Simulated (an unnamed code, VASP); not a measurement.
# One calculation of Nb, two programs

```xyz
1
Lattice="-1.6588 1.6588 1.6588 1.6588 -1.6588 1.6588 1.6588 1.6588 -1.6588" Properties=species:S:1:pos:R:3 pbc="T T T"
Nb    0.0000    0.0000    0.0000
```

Alike in both runs: task relaxation of cell and atoms; functional LDA; k mesh 8 × 8 × 8; occupations gaussian, width 0.1 eV; no spin polarisation.

|  | VASP | unnamed code |
| --- | --- | --- |
| version | VASP 6.6.1 | unnamed code |
| potentials or method | VASP PAW LDA potentials, release 64 (Nb_sv), cutoff 600 eV | scalar-relativistic, plane waves, PAW |
| valence electrons in the cell | 13 | 13 |

|  | VASP | unnamed code | unnamed code less VASP |
| --- | --- | --- | --- |
| gap on the k mesh at the Fermi level, each at its own relaxed structure (eV) | none | none | - |
| relaxed volume (Å³/atom) | 17.25 | 17.21 | -0.032 |
| relaxed cell length with the largest relative difference (Å) | 2.819 | 2.817 | -0.0017 |

LDA's correlation is that of Perdew and Zunger in VASP and of Perdew and Wang (1992) in the unnamed code. A gap of «none» marks a metal or a gap that the smearing closes.

Cost of the runs:

- unnamed code: 1.2 s of wall time on 4 threads of an Intel Xeon Platinum 8259CL (Skylake/Cascade Lake), started by `dft run input.yaml --threads 4 --pin off --max-ram 10240MiB --backend cpu --events-out ev --progress --plain --runs-dir out`.

Each run was timed once on a shared host, so it is rough. The unnamed code's time covers its whole relaxation, of 5 steps. The unnamed code was a development build.
